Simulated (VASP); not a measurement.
# Rh (Fm-3m) in VASP: notebook

Runs on Rh. Level: r2SCAN. Tasks: single point.

Program: VASP 6.6.1. These are calculated values, not measurements. Logs are shortened: lines on timing, memory, paths and dates and some standing lists are left out, and cuts for length are marked.

### Step 1. The cell of the first run

It takes space group Fm-3m (No. 225, cubic). The conventional cell has a = 3.838 Å, b = 3.838 Å, c = 3.838 Å, α = 90.00°, β = 90.00°, γ = 90.00°. Rh (site symmetry m-3m) has 12 Rh at 2.71 Å within 3.6 Å.

### Step 2. Single point, r2SCAN (equal strain along all axes, cell held: +1.0 %)

Contents of POSCAR:

```
Rh
1.0
    1.9189714205      1.9189714205      0.0000000000
   -1.9189714205      1.9189714205      0.0000000000
    0.0000000000      0.0000000000      3.8379428411
Rh
2
Direct
    0.0000000000      0.0000000000      0.0000000000
    0.5000000000      0.5000000000      0.5000000000
```

Contents of INCAR.step1:

```
PREC     = Accurate       # precision mode
ENCUT    = 550            # plane-wave cutoff, eV
ISMEAR   = 0              # smearing method
SIGMA    = 0.1            # smearing width, eV
LREAL    = F              # projectors in reciprocal space
LASPH    = T              # aspherical terms in the spheres
NELM     = 120            # most SCF steps
NBANDS   = 22             # bands
GGA      = PE             # functional
ALGO     = Normal         # electronic algorithm
EDIFF    = 1E-5           # SCF threshold, eV
LWAVE    = T              # write WAVECAR
LCHARG   = F              # write CHGCAR
GGA_COMPAT= F
```

Contents of INCAR.step2:

```
PREC     = Accurate       # precision mode
ENCUT    = 550            # plane-wave cutoff, eV
EDIFF    = 1E-6           # SCF threshold, eV
ISMEAR   = 0              # smearing method
SIGMA    = 0.1            # smearing width, eV
LREAL    = F              # projectors in reciprocal space
LASPH    = T              # aspherical terms in the spheres
NELM     = 120            # most SCF steps
ALGO     = Normal         # electronic algorithm
ISIF     = 2              # what is computed and relaxed
LWAVE    = F              # write WAVECAR
LCHARG   = F              # write CHGCAR
METAGGA  = R2SCAN         # meta-GGA
LMIXTAU  = T            
NBANDS   = 22             # bands
ISTART   = 1            
GGA_COMPAT= F
```

Contents of KPOINTS:

```
Automatic mesh
0
Gamma
  20 20 14
```

Potentials or basis: VASP PAW PBE potentials, release 64 (Rh_pv).

Started as:

```sh
$ cat potpaw_PBE.64/Rh_pv/POTCAR > POTCAR
$ cp INCAR.step1 INCAR
$ mpirun -np 1 vasp_std > vasp.out
$ cp INCAR.step2 INCAR
$ mpirun -np 1 vasp_std > vasp.out
```

OUTCAR:

```text
PREC = Accurate
   ENCUT = 550
   EDIFF = 1E-6
   ISMEAR = 0
   LREAL = F
   LASPH = T
   NELM = 120
   ISIF = 2
   METAGGA = R2SCAN
   ISTART = 1

 ion  position               nearest neighbor table
   1  0.000  0.000  0.000-   2 2.71   2 2.71   2 2.71   2 2.71   2 2.71   2 2.71   2 2.71   2 2.71

   2  0.500  0.500  0.500-   1 2.71   1 2.71   1 2.71   1 2.71   1 2.71   1 2.71   1 2.71   1 2.71

  LATTYP: Found a simple tetragonal cell.
 ALAT       =     2.7138354087
 C/A-ratio  =     1.4142135624

  Lattice vectors:

 A1 = (   1.9189714205,   1.9189714205,   0.0000000000)
 A2 = (  -1.9189714205,   1.9189714205,   0.0000000000)
 A3 = (   0.0000000000,   0.0000000000,   3.8379428411)

Analysis of symmetry for initial positions (statically):
=====================================================================
 Subroutine PRICEL returns following result:

  LATTYP: Found a face centered cubic cell.
 ALAT       =     3.8379428411

  Lattice vectors:

 A1 = (   0.0000000000,  -1.9189714205,  -1.9189714205)
 A2 = (   1.9189714205,   0.0000000000,  -1.9189714205)
 A3 = (   1.9189714205,  -1.9189714205,   0.0000000000)

   2 primitive cells build up your supercell.

 Routine SETGRP: Setting up the symmetry group for a
 simple tetragonal supercell.

 Subroutine GETGRP returns: Found 16 space group operations
 (whereof 16 operations were pure point group operations)
 out of a pool of 16 trial point group operations.

The static configuration has the point symmetry D_4h.

Analysis of symmetry for dynamics (positions and initial velocities):
=====================================================================
 Subroutine PRICEL returns following result:

  LATTYP: Found a face centered cubic cell.
 ALAT       =     3.8379428411

  Lattice vectors:

 A1 = (   0.0000000000,  -1.9189714205,  -1.9189714205)
 A2 = (   1.9189714205,   0.0000000000,  -1.9189714205)
 A3 = (   1.9189714205,  -1.9189714205,   0.0000000000)

   2 primitive cells build up your supercell.

 Routine SETGRP: Setting up the symmetry group for a
 simple tetragonal supercell.

 Subroutine GETGRP returns: Found 16 space group operations
 (whereof 16 operations were pure point group operations)
 out of a pool of 16 trial point group operations.

The dynamic configuration has the point symmetry D_4h.

 Subroutine INISYM returns: Found 16 space group operations
 (whereof 16 operations are pure point group operations),
 and found     2 'primitive' translations

----------------------------------------------------------------------------------------

                                     Primitive cell

  volume of cell :      14.1330

  direct lattice vectors                    reciprocal lattice vectors
     0.000000000 -1.918971421 -1.918971421    -0.260556251 -0.260556251 -0.260556251
     1.918971421  0.000000000 -1.918971421     0.260556251  0.260556251 -0.260556251
     1.918971421 -1.918971421  0.000000000     0.260556251 -0.260556251  0.260556251

  length of vectors
     2.713835409  2.713835409  2.713835409     0.451296666  0.451296666  0.451296666

  position of ions in fractional coordinates (direct lattice)
     0.000000000  0.000000000  0.000000000

  ion indices of the primitive-cell ions
   primitive index   ion index
                 1           1

----------------------------------------------------------------------------------------

 KPOINTS: Automatic mesh

Automatic generation of k-mesh.
 Grid dimensions read from file:
 generate k-points for:   20   20   14

 Generating k-lattice:

  Cartesian coordinates                     Fractional coordinates (reciprocal lattice)
     0.013027813  0.013027813  0.000000000     0.050000000  0.000000000  0.000000000
    -0.013027813  0.013027813  0.000000000     0.000000000  0.050000000  0.000000000
     0.000000000  0.000000000  0.018611161     0.000000000  0.000000000  0.071428571

  Length of vectors
     0.018424109  0.018424109  0.018611161

  Shift w.r.t. Gamma in fractional coordinates (k-lattice)
     0.000000000  0.000000000  0.000000000

 Subroutine IBZKPT returns following result:
 ===========================================

 Found    528 irreducible k-points:

 Following reciprocal coordinates:
            Coordinates               Weight
  0.000000  0.000000  0.000000      1.000000
  0.050000  0.000000  0.000000      4.000000
  0.100000  0.000000  0.000000      4.000000
  0.150000  0.000000  0.000000      4.000000
  0.200000  0.000000  0.000000      4.000000
  0.250000  0.000000  0.000000      4.000000
[... 16 lines left out ...]
  0.150000  0.100000  0.000000      8.000000
  0.200000  0.100000  0.000000      8.000000
 [... further k-points ...]
   k-points           NKPTS =    528   k-points in BZ     NKDIM =    528   number of bands    NBANDS=     22
   number of dos      NEDOS =    301   number of ions     NIONS =      2
   total plane-waves  NPLWV =  17280
   dimension x,y,z NGX =    24 NGY =   24 NGZ =   30
   dimension x,y,z NGXF=    48 NGYF=   48 NGZF=   60
   ions per type =               2
   NGX,Y,Z   is equivalent  to a cutoff of  14.70, 14.70, 12.99 a.u.
   NGXF,Y,Z  is equivalent  to a cutoff of  29.40, 29.40, 25.99 a.u.
 SYSTEM =  unknown system
   PREC   = accura    normal or accurate (medium, high low for compatibility)
   ISTART =      1    job   : 0-new  1-cont  2-samecut
   ICHARG =      0    charge: 1-file 2-atom 10-const
   ISPIN  =      1    spin polarized calculation?
   LNONCOLLINEAR =      F non collinear calculations
   LSORBIT =      F    spin-orbit coupling
   LASPH  =      T    aspherical Exc in radial PAW
   ENCUT  =  550.0 eV  40.42 Ry    6.36 a.u.   5.19  5.19  7.34*2*pi/ulx,y,z
   NELM   =    120;   NELMIN=  2; NELMDL=  0     # of ELM steps
   EDIFF  = 0.1E-05   stopping-criterion for ELM
   LREAL  =      F    real-space projection
   EDIFFG = 0.1E-04   stopping-criterion for IOM
   NSW    =      0    number of steps for IOM
   IBRION =     -1    ionic relax: 0-MD 1-quasi-New 2-CG
   NFREE  =      0    steps in history (QN), initial steepest desc. (CG)
   ISIF   =      2    stress and relaxation
   ISYM   =      2    0-nonsym 1-usesym 2-fastsym
   POTIM  = 0.5000    time-step for ionic-motion
   TEBEG  =    0.0;   TEEND  =   0.0 temperature during run
   PSTRESS=    0.0 pullay stress
   NELECT =      30.0000    total number of electrons
   NUPDOWN=      -1.0000    fix difference up-down
   EMIN   =  10.00;   EMAX   =-10.00  energy-range for DOS
   EFERMI =   0.00;   METHOD = LEGACY
   ISMEAR =     0;   SIGMA  =   0.10  broadening in eV -4-tet -1-fermi 0-gaus
   EFERMI_NEDOS =   21; number of points for ismear=-14 and -15
   IALGO  =     38    algorithm
   IMIX   =      4    mixing-type and parameters
     AMIX     =   0.40;   BMIX     =  1.00
     AMIX_MAG =   1.60;   BMIX_MAG =  1.00
  volume/ion in A,a.u.               =      14.13        95.37
  Fermi-wavevector in a.u.,A,eV,Ry     =   1.669911  3.155675 37.941259  2.788604
  Thomas-Fermi vector in A             =   2.755501
   LORBIT       =      0    0 simple, 1 ext, 2 COOP (PROOUT), +10 PAW based schemes
   METAGGA = R2SCAN    functional components
   LHFCALC =     F    Hartree Fock is set to
   AEXX    =    0.0000 exact exchange contribution
   IVDW    =     0    specifies the selected vdW correction
   LEPSILON=     F    determine dielectric tensor
   LRPA    =     F    only Hartree local field effects (RPA)
 non-spin polarized calculation
 Gauss-broadening in eV      SIGMA  =   0.10
  energy-cutoff  :      550.00
  volume of cell :       28.27
 maximum number of plane-waves:       850
 NGX is ok and might be reduce to    24

 number of electron      30.0000003 magnetization

 Free energy of the ion-electron system (eV)
  ---------------------------------------------------
  ext. energy  EPLUGINS =         0.00000000
  ---------------------------------------------------
  free energy    TOTEN  =       -48.26618082 eV

  energy without entropy =      -48.25361444  energy(sigma->0) =      -48.25989763

 E-fermi :  11.2323     XC(G=0): -14.9986

 val. band max:       11.2308071774   @ k =   0.3500   0.2000   0.3571
 cond. band min:      11.2328231934   @ k =   0.1000   0.1000   0.4286
 fundamental gap:      0.0020160160
 Fermi energy:        11.2322658965

 k-point     1 :       0.0000    0.0000    0.0000
  band No.  band energies     occupation
      1     -37.1756      2.00000
      2     -36.7656      2.00000
      3     -36.7656      2.00000
      4     -36.5029      2.00000
      5     -36.5029      2.00000
      6     -36.5015      2.00000
[... 14 lines left out ...]
     21      25.0680      0.00000
     22      27.9645      0.00000

 k-point     2 :       0.0500    0.0000    0.0000
  band No.  band energies     occupation
      1     -37.1707      2.00000
      2     -36.7735      2.00000
      3     -36.7633      2.00000
      4     -36.5142      2.00000
      5     -36.5048      2.00000
      6     -36.5037      2.00000
[... 14 lines left out ...]
     21      25.2142      0.00000
     22      28.0613      0.00000

 k-point     3 :       0.1000    0.0000    0.0000
  band No.  band energies     occupation
      1     -37.1560      2.00000
      2     -36.7961      2.00000
      3     -36.7562      2.00000
      4     -36.5469      2.00000
      5     -36.5146      2.00000
      6     -36.5063      2.00000
[... 14 lines left out ...]
     21      25.6410      0.00000
     22      28.3370      0.00000
[... 476 lines left out ...]
 k-point    23 :       0.1500    0.1000    0.0000
  band No.  band energies     occupation
      1     -37.1142      2.00000
      2     -36.8349      2.00000
      3     -36.7628      2.00000
      4     -36.6163      2.00000
      5     -36.5422      2.00000
      6     -36.5378      2.00000
[... 14 lines left out ...]
     21      25.1000      0.00000
     22      28.6633      0.00000

 k-point    24 :       0.2000    0.1000    0.0000
  band No.  band energies     occupation
      1     -37.0832      2.00000
      2     -36.8763      2.00000
      3     -36.7498      2.00000
      4     -36.6785      2.00000
      5     -36.5635      2.00000
      6     -36.5455      2.00000
[... 14 lines left out ...]
     21      25.8255      0.00000
     22      28.6633      0.00000

 [... further k-points ...]

------------------------ aborting loop because EDIFF is reached ----------------------------------------

  FORCE on cell =-STRESS in cart. coord.  units (eV):
  Direction    XX          YY          ZZ          XY          YZ          ZX
  --------------------------------------------------------------------------------------
  -------------------------------------------------------------------------------------
  Total       -1.2183943     -1.2183943     -1.1770092      0.0000000     -0.0000000      0.0000000
  in kB      -69.0610124    -69.0610124    -66.7152228      0.0000000     -0.0000000      0.0000000
  external PRESSURE =     -68.2790826 kB  Pullay stress =       0.0000000 kB

 VOLUME and BASIS-vectors are now :
 -----------------------------------------------------------------------------
  energy-cutoff  :      550.00
  volume of cell :       28.27
      direct lattice vectors                 reciprocal lattice vectors
     1.918971420  1.918971420  0.000000000     0.260556251  0.260556251  0.000000000
    -1.918971420  1.918971420  0.000000000    -0.260556251  0.260556251  0.000000000
     0.000000000  0.000000000  3.837942841     0.000000000  0.000000000  0.260556251

 POSITION                                       TOTAL-FORCE (eV/Angst)
 -----------------------------------------------------------------------------------
      0.00000      0.00000      0.00000         0.000000      0.000000      0.000000
      0.00000      1.91897      1.91897        -0.000000      0.000000     -0.000000
 -----------------------------------------------------------------------------------
    total drift:                               -0.000000      0.000000     -0.000000

  FREE ENERGIE OF THE ION-ELECTRON SYSTEM (eV)
  ---------------------------------------------------
  free  energy   TOTEN  =       -48.2661808169 eV

  energy  without entropy=      -48.2536144420  energy(sigma->0) =      -48.25989763
```

Wall time 23 min (1 thread of Oxide Virtual Turin-like, shared host); peak memory 0.34 GiB.

Results:

```
Free energy            : -48.2662 eV
Pressure               : -6.8 GPa
Band gap on the k mesh : zero (bands 15 and 16 overlap by 2.42 eV)
```

Caveat: the cell differs from its parent crystal (equal strain along all axes, cell held: +1.0 %); the cell stands under tension; the PAW data sets were made with another functional, which shifts forces and pressure a little.

(Continued in part 2 of 2.)
